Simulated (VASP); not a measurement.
Wanted: the native input for a VASP 6.6.1 run.

| Quantity | Value |
| --- | --- |
| Task | single point |
| Functional | PBE |
| Potentials or basis | VASP PAW PBE potentials, release 64 (Mo_sv, C, O) |
| Cutoff | 520 eV |
| k mesh | 6 × 6 × 1 |
| Occupations | gaussian, width 0.1 eV |
| Spin | no spin polarisation |
| Dipole correction | yes |
| Further INCAR settings | ALGO = Normal; EDIFF = 1e-06; NBANDS = 57 |

The structure of Mo6CO lies in POSCAR:

```
Mo6CO
1.0
    4.4695355114      0.0000000000      0.0000000000
   -2.2347677557      3.8707312960      0.0000000000
    0.0000000000      0.0000000000     22.2594351375
Mo C O
6 1 1
Direct
    0.6666666667      0.3333333333      0.1796990793
    0.3333333333      0.6666666667      0.2206857490
    0.0000000000      0.0000000000      0.2616724188
    0.6666666667      0.3333333333      0.2990140341
    0.3333333333      0.6666666667      0.3355214634
    0.0000000000      0.0000000000      0.3710532224
    0.1666666667      0.3333333333      0.4910023579
    0.2964340661      0.5928681322      0.5170587244
```

These files were run (other wordings do the same):

INCAR

```
  ALGO = Normal
  DIPOL = 0.5 0.5 0.334
  EDIFF = 1E-6
  ENCUT = 520
  GGA = PE
  IDIPOL = 3
  ISIF = 2
  ISMEAR = 0
  LASPH = T
  LCHARG = F
  LDIPOL = T
  LREAL = F
  LWAVE = F
  NBANDS = 57
  NELM = 60
  PREC = Accurate
  SIGMA = 0.1
```

KPOINTS

```
k-points
0
Gamma
  6 6 1
```

Potentials or basis: VASP PAW PBE potentials, release 64 (Mo_sv, C, O).

Run with:

```sh
$ cat potpaw_PBE.64/Mo_sv/POTCAR potpaw_PBE.64/C/POTCAR potpaw_PBE.64/O/POTCAR > POTCAR
$ mpirun -np 1 vasp_std > vasp.out
```

It gave:

```
Largest force          : 1.638 eV/Å
Band gap on the k mesh : zero (bands 47 and 48 overlap by 0.03 eV)
```

Run time: 7.3 min on 1 thread of AMD EPYC 9R45 96-Core Processor (Zen 5) (shared host), peak memory 0.6 GiB.
